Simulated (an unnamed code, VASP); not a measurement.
YN in VASP and in the unnamed code

```
CELL_PARAMETERS angstrom
0.00000 2.64799 2.64799
2.64799 0.00000 2.64799
2.64799 2.64799 0.00000
ATOMIC_POSITIONS crystal
Y 0.00000 0.00000 0.00000
N 0.75000 0.75000 0.75000
```

Alike in both runs: task single point; functional PBEsol; k mesh 6 × 6 × 6; occupations gaussian, width 0.1 eV; no spin polarisation.

|  | VASP | unnamed code |
| --- | --- | --- |
| version | VASP 6.6.1 | unnamed code |
| potentials or method | VASP PAW PBE potentials, release 64 (Y_sv, N), cutoff 600 eV | scalar-relativistic, plane waves, PAW |
| valence electrons in the cell | 16 | 16 |

|  | VASP | unnamed code | unnamed code less VASP |
| --- | --- | --- | --- |
| gap on the k mesh at the Fermi level (eV) | 1.93 | 1.94 | +0.012 |
| least direct gap on the mesh (eV) | 2.15 | 2.15 | +0.003 |
| pressure (GPa) | -4.6 | -4.4 | +0.20 |

VASP's potentials were made for PBE, not for PBEsol. The functional is the same, so the differences come from potentials, cutoffs and numerics.
